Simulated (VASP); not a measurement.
Set up this calculation in VASP 6.6.1, as the native input.

```yaml
Task: single point
Functional: LDA
Potentials_or_basis: VASP PAW LDA potentials, release 64 (Al, N)
Cutoff: 600 eV
k_mesh: 8 × 8 × 8
Occupations: gaussian, width 0.02 eV
Spin: no spin polarisation
Dipole_correction: no
Further_INCAR_settings: ALGO = Normal; EDIFF = 1e-06; NBANDS = 11
```

The structure of AlN lies in POSCAR:

```
AlN
1.0
    0.0000000000      2.1493314718      2.2063487359
    2.1493314718      0.0000000000      2.2063487359
    2.1493314718      2.1493314718      0.0000000000
Al N
1 1
Direct
    0.0000000000      0.0000000000      0.0000000000
    0.2500000000      0.2500000000      0.2500000000
```

This cell differs from its parent crystal: strained cell.

One way to write it, as run:

INCAR

```
  ALGO = Normal
  EDIFF = 1E-6
  ENCUT = 600
  GGA = CA
  GGA_COMPAT = F
  ISIF = 2
  ISMEAR = 0
  LASPH = T
  LCHARG = F
  LREAL = F
  LWAVE = F
  NBANDS = 11
  NELM = 120
  PREC = Accurate
  SIGMA = 0.02
```

KPOINTS

```
k-points
0
Gamma
  8 8 8
```

Potentials or basis: VASP PAW LDA potentials, release 64 (Al, N).

Run with:

```bash
$ cat potpaw_LDA.64/Al/POTCAR potpaw_LDA.64/N/POTCAR > POTCAR
$ mpirun -np 1 vasp_std > vasp.out
```

It gave:

* Pressure: 1.4 GPa
* Band gap on the k mesh: 3.15 eV (least direct gap 4.39 eV)

Caveat: the cell differs from its parent crystal (strained cell).

It took 24 s on 1 thread of Intel Xeon 8481C (shared host), peak memory 0.14 GiB.
